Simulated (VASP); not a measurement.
A run of VASP 6.6.1 is set up as follows.

Contents of INCAR:

```
PREC = Accurate ; ENCUT = 400
EDIFF = 1E-6 ; ISMEAR = -1
SIGMA = 0.02 ; LREAL = Auto
LASPH = True ; NELM = 120
ALGO = Normal ; ISIF = 2
LWAVE = False ; LCHARG = False
GGA = CA ; NBANDS = 71
GGA_COMPAT = False ; NELMDL = -8
```

File KPOINTS:

```
regular mesh
0
Gamma
  1 1 1
```

File POSCAR:

```
HfSi20H10
1.0
    7.6791800000      0.0000000000      0.0000000000
    0.0000000000      7.6791800000      0.0000000000
    0.0000000000      0.0000000000     18.2543620000
H Si Hf
10 20 1
Direct
    0.4093926695      0.0000000000      0.0547814270
    0.0906086327      0.0000000000      0.0547814270
    0.9093939718      0.0000000000      0.0547814270
    0.5906099349      0.0000000000      0.0547814270
    0.4093926695      0.5000013022      0.0547814270
    0.0906086327      0.5000013022      0.0547814270
    0.9093939718      0.5000013022      0.0547814270
    0.5906099349      0.5000013022      0.0547814270
    0.2376165163      0.4008110241      0.4642945067
    0.8053724486      0.4765873440      0.4580001207
    0.2500006511      0.0000000000      0.1021947521
    0.7500019533      0.0000000000      0.1021947521
    0.2500006511      0.5000013022      0.1021947521
    0.7500019533      0.5000013022      0.1021947521
    0.2174320696      0.2437760282      0.1742542413
    0.7334767514      0.2594287411      0.1740077248
    0.2501178511      0.7496763977      0.1783354576
    0.7468635974      0.7474886642      0.1844052397
   -0.0190905800      0.2212996700      0.2438266536
    0.4800772999      0.3096945247      0.2378938250
   -0.0040759560      0.7215744389      0.2562346468
    0.4843616115      0.7845499129      0.2437937847
    0.0065241341     -0.0220596470      0.3275326741
    0.5107837035      0.0655929409      0.3002022202
    0.0118241791      0.4448782292      0.3221640943
    0.5228422826      0.5112785480      0.3319590134
    0.2707841202      0.0300422701      0.3862912327
    0.7639227105      0.0618685849      0.3927663974
    0.2661091419      0.3450759065      0.3852229949
    0.7697827112      0.3725007097      0.3889371757
    0.5128281926      0.8328753851      0.3878141564
```

Potentials or basis: VASP PAW LDA potentials, release 64 (H, Si, Hf_pv).

Command:

```sh
$ cat potpaw_LDA.64/H/POTCAR potpaw_LDA.64/Si/POTCAR potpaw_LDA.64/Hf_pv/POTCAR > POTCAR
$ mpirun -np 1 vasp_gam > vasp.out
```

**Question.** Predict the largest force.

**Answer.** 2.123 eV/Å.

Forces on the atoms (eV/Å):
```
H   -0.733 -0.029  0.137
H    0.756 -0.040  0.067
H   -0.742  0.067  0.160
H    0.780 -0.290  0.065
H   -0.786 -0.166  0.160
H    0.745  0.349 -0.065
H   -0.696  0.131  0.038
H    0.830  0.064  0.085
H    0.047  0.003 -0.101
H   -0.340 -0.301  0.191
Si  -0.004 -0.323  0.203
Si  -0.248  0.053  0.858
Si  -0.347 -0.241  0.288
Si   0.135  0.767  0.206
Si   1.378  0.816 -0.596
Si   0.371 -0.920 -0.444
Si  -1.740 -0.240 -0.784
Si  -0.207 -0.033 -1.047
Si  -0.677 -0.689  0.217
Si  -0.285  0.273 -0.536
Si   0.633 -0.144  0.469
Si   1.775 -0.059  1.162
Si   0.013  0.199 -1.028
Si   0.242 -0.229  0.161
Si   0.513  0.475 -0.036
Si  -0.947 -0.084  0.367
Si  -1.176  0.936  0.041
Si  -0.773 -0.251  0.150
Si  -0.027  0.746 -0.012
Si   0.378  0.497 -0.236
Hf   1.130 -1.337 -0.142
```

Caveat: the k points lie up to 0.82 Å⁻¹ apart, too coarse for converged energies, forces and pressures; there is no dipole correction, which matters where the two faces differ.

Cost: the LDA single point behind this (31 atoms in its input) took 1.8 min of wall time on one MPI rank of Intel Xeon (Emerald Rapids). The host was shared with other jobs.
